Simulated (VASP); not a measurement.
# Ga48CuN48 (a cell with a defect) in VASP: a series of runs, part 2 of 2

VASP 6.6.1.

### 3 Single point, PBE

INCAR reads:

```
  PREC = Accurate
  ENCUT = 520
  EDIFF = 1E-7
  ISMEAR = -1
  SIGMA = 0.01
  LREAL = Auto
  LASPH = True
  NELM = 100
  ALGO = Normal
  ISIF = 2
  LWAVE = False
  LCHARG = False
  GGA = PE
  NELECT = 874.0
  NBANDS = 492
  LUSENCCL = False
```

KPOINTS reads:

```
Automatic mesh
0
Gamma
  1 1 1
  0.25 0.25 0.25
```

POSCAR reads:

```
Ga48CuN48
1.0
    9.6558640400      5.5748157000      0.0000000000
   -9.6558640400      5.5748157000      0.0000000000
    0.0000000000      0.0000000000     10.4870679900
Ga N Cu
48 48 1
Direct
   -0.0000994410      0.1661331295      0.2494487608
    0.1662182667      0.0002022240      0.2494701107
    0.3309703075      0.3334187143      0.2512945144
    0.0016108435      0.3333485090      0.4969876310
    0.1663499216      0.1662613577      0.4994021881
    0.3316659718     -0.0016250368      0.4970060712
    0.0006902325      0.1659431985      0.7490704277
    0.1652529857     -0.0005802911      0.7490792618
    0.3326374543      0.3334189380      0.7485512354
    0.0040039353      0.3333401154      1.0004241550
    0.1650327825      0.1654872438      0.9995833869
    0.3292089541     -0.0040793760      1.0004519398
    0.0024380924      0.6691501759      0.2513144187
    0.1671720005      0.5006776096      0.2494447194
    0.3334946294      0.8329332403      0.2494673566
   -0.0001597467      0.8336476313      0.4994053891
    0.1669349211      0.6665492420      0.4994039445
    0.3334385418      0.5004535080      0.4993903753
    0.0007731215      0.6674825222      0.7485756999
    0.1681491688      0.5008685549      0.7490713257
    0.3327104743      0.8319632844      0.7490747391
    0.0003810279      0.8349846391      0.9995975060
    0.1682741277      0.6670962864      0.9995955227
    0.3329004397      0.5012319328      0.9995567880
    0.4987257036      0.1654448213      0.2501154820
    0.6666971971     -0.0023238002      0.2512988526
    0.8346572093      0.3334002493      0.2501101649
    0.4992708092      0.3333449283      0.4970834524
    0.6666338126      0.1659801570      0.4970881056
    0.8337374566      0.0001429815      0.4993976409
    0.4933096134      0.1600265629      0.7412029710
    0.6666981886     -0.0006552284      0.7485542687
    0.8400579442      0.3333952878      0.7411759899
    0.4887359812      0.3333153901      1.0077045769
    0.6666037436      0.1554488023      1.0077119606
    0.8345169278     -0.0003944232      0.9995674611
    0.4994202270      0.6666109902      0.2494384351
    0.6666895571      0.5013772329      0.2501013014
    0.8339590499      0.8338784871      0.2494496297
    0.4995462259      0.8330544656      0.4993996414
    0.6666293129      0.6683178065      0.4969771892
    0.8339914345      0.5007129051      0.4970665606
    0.4992338145      0.6673955614      0.7490618269
    0.6666916563      0.5067665377      0.7411610145
    0.8341509960      0.8348483561      0.7490663053
    0.4987679844      0.8317387736      0.9995778920
    0.6666226759      0.6707091137      1.0004156457
    0.8446047712      0.5113188689      1.0077692955
    0.0001117595      0.1662416036      0.4371964455
    0.1661305628      0.0000009773      0.4372132502
    0.3323699010      0.3334057429      0.4382041048
    0.0005620127      0.3333211333      0.1879058371
    0.1664849406      0.1665733298      0.1873941032
    0.3326517060     -0.0006330126      0.1879382810
   -0.0001025176      0.1661775113      0.9371899931
    0.1662683283      0.0002285121      0.9372105760
    0.3297854944      0.3334113575      0.9370693389
    0.0038667276      0.3333218265      0.6853210104
    0.1668430301      0.1662570322      0.6875405656
    0.3293662860     -0.0039196890      0.6853197971
    0.0010106636      0.6677238437      0.4382248085
    0.1672558682      0.5005725650      0.4371883260
    0.3332907452      0.8328428373      0.4372095165
    0.0000163297      0.8334736895      0.1874079051
    0.1667609018      0.6667286350      0.1874048956
    0.3332202167      0.5000737055      0.1873703707
    0.0036538751      0.6703680356      0.9371210180
    0.1670874067      0.5006511300      0.9371905260
    0.3335128140      0.8329873689      0.9372065898
   -0.0006563169      0.8331229052      0.6875452210
    0.1664108841      0.6660503664      0.6875451299
    0.3338956129      0.5003971483      0.6875291175
    0.4994305986      0.1661387507      0.4378778013
    0.6667039018     -0.0009158572      0.4382082834
    0.8339599180      0.3334036029      0.4378826591
    0.4988124720      0.3333261666      0.1914482855
    0.6666090419      0.1655232531      0.1914568613
    0.8333669469     -0.0000614341      0.1873818366
    0.4949040210      0.1616095597      0.9392330480
    0.6667049149     -0.0035012042      0.9370760309
    0.8384864920      0.3334391196      0.9392178194
    0.4987134476      0.3332966352      0.6857357885
    0.6665839569      0.1654191679      0.6857368118
    0.8336879899      0.0006120123      0.6875370383
    0.4995283478      0.6668231798      0.4371844236
    0.6666915324      0.5006722143      0.4378665121
    0.8338651140      0.8339760482      0.4371946852
    0.4998649888      0.8332050866      0.1873882806
    0.6666148537      0.6672870100      0.1879004095
    0.8344373735      0.5011484461      0.1914845348
    0.4994643134      0.6666174065      0.9371827657
    0.6667258906      0.5051893170      0.9392031163
    0.8339422440      0.8338004669      0.9371882381
    0.4995492420      0.8335615471      0.6875365231
    0.6666139159      0.6705739606      0.6853104881
    0.8345206745      0.5012272806      0.6857345632
    0.6667533478      0.3334627872     -0.1189026429
```

Potentials or basis: VASP PAW PBE potentials, release 64 (Ga_d, N, Cu).

Started as:

```console
> cat potpaw_PBE.64/Ga_d/POTCAR potpaw_PBE.64/N/POTCAR potpaw_PBE.64/Cu/POTCAR > POTCAR
> mpirun -np 1 vasp_std > vasp.out
```

Run time: 13 min. Hardware: 1 × NVIDIA H100 80GB with 1 thread of AMD EPYC 7R13 (Zen 3), shared host; peak memory 3.2 GiB.

It converged, with:

```yaml
Free_energy: -590.2300 eV
Largest_force: 0.050 eV/Å
```

Forces on the atoms (eV/Å):
```
Ga  -0.004 -0.008  0.004
Ga   0.003 -0.005  0.004
Ga   0.003 -0.011  0.003
Ga   0.002  0.008  0.001
Ga   0.000  0.005  0.004
Ga  -0.001  0.005 -0.001
Ga  -0.002 -0.006 -0.001
Ga   0.004 -0.010  0.000
Ga   0.000 -0.012  0.001
Ga   0.000  0.008  0.000
Ga   0.003  0.010 -0.003
Ga  -0.001  0.010  0.001
Ga   0.000 -0.010  0.006
Ga  -0.003 -0.015  0.004
Ga  -0.004 -0.006  0.004
Ga   0.000  0.008  0.004
Ga   0.000  0.008  0.004
Ga  -0.001  0.005  0.003
Ga  -0.001 -0.008  0.001
Ga   0.000 -0.015  0.000
Ga  -0.005 -0.009  0.000
Ga   0.003  0.003 -0.003
Ga  -0.003  0.003 -0.003
Ga   0.003  0.006 -0.003
Ga   0.001 -0.004 -0.007
Ga  -0.002 -0.008  0.003
Ga  -0.005 -0.013 -0.006
Ga   0.001  0.006 -0.001
Ga  -0.001  0.008 -0.001
Ga   0.001  0.008  0.004
Ga   0.001 -0.047 -0.019
Ga   0.001 -0.011  0.001
Ga   0.030  0.010 -0.019
Ga  -0.020 -0.008  0.021
Ga   0.021 -0.008  0.020
Ga  -0.003  0.007 -0.003
Ga   0.004 -0.008  0.004
Ga   0.006 -0.013 -0.007
Ga   0.002 -0.013  0.004
Ga  -0.001  0.006  0.004
Ga  -0.002  0.010  0.000
Ga   0.002  0.006  0.002
Ga   0.001 -0.005 -0.001
Ga  -0.030  0.010 -0.018
Ga  -0.001 -0.012  0.000
Ga  -0.004  0.012 -0.003
Ga   0.000  0.009  0.000
Ga   0.000  0.028  0.015
N    0.000 -0.008 -0.003
N   -0.001 -0.008 -0.004
N    0.003 -0.004 -0.001
N    0.004  0.013  0.001
N   -0.002  0.012  0.000
N    0.000  0.007 -0.001
N   -0.005 -0.013 -0.001
N    0.000 -0.001 -0.003
N    0.000 -0.006  0.002
N   -0.003  0.009  0.006
N    0.000  0.010  0.002
N    0.000  0.014  0.009
N    0.000 -0.010 -0.002
N    0.002 -0.006 -0.002
N    0.002 -0.008 -0.003
N    0.000  0.009  0.000
N    0.000  0.009  0.000
N    0.000  0.011  0.001
N    0.000 -0.010 -0.002
N    0.001 -0.008  0.000
N    0.002 -0.002 -0.003
N   -0.001  0.008  0.002
N    0.001  0.009  0.002
N    0.001  0.013  0.002
N   -0.001 -0.005 -0.005
N   -0.004 -0.006 -0.001
N   -0.002 -0.009 -0.006
N   -0.003  0.009  0.000
N    0.003  0.009  0.000
N    0.000  0.009  0.001
N   -0.001 -0.031 -0.011
N   -0.001 -0.007  0.002
N    0.023  0.008 -0.009
N    0.007  0.018  0.008
N   -0.008  0.018  0.009
N    0.000  0.011  0.002
N    0.001 -0.009 -0.003
N    0.001 -0.009 -0.005
N   -0.001 -0.008 -0.003
N    0.003  0.010  0.001
N   -0.003  0.011  0.001
N   -0.001  0.012  0.001
N    0.007 -0.014 -0.001
N   -0.024  0.008 -0.008
N   -0.001 -0.010  0.000
N    0.002  0.008  0.002
N    0.002  0.008  0.006
N    0.000 -0.002  0.008
Cu   0.000 -0.005 -0.018
```

Levels at points of the mesh, in eV from the Fermi level:
```csv
k point,band 434,band 435,band 436,band 437,band 438,band 439,band 440,band 441
"(0.25, 0.25, 0.25)",-0.60,-0.58,-0.33,-0.25,2.61,3.17,3.35,3.64
```

Caveat: the cell carries a net charge on a neutralising background, which shifts energy and pressure; the cell is charged against a uniform background, so pressure and absolute levels hang on convention.
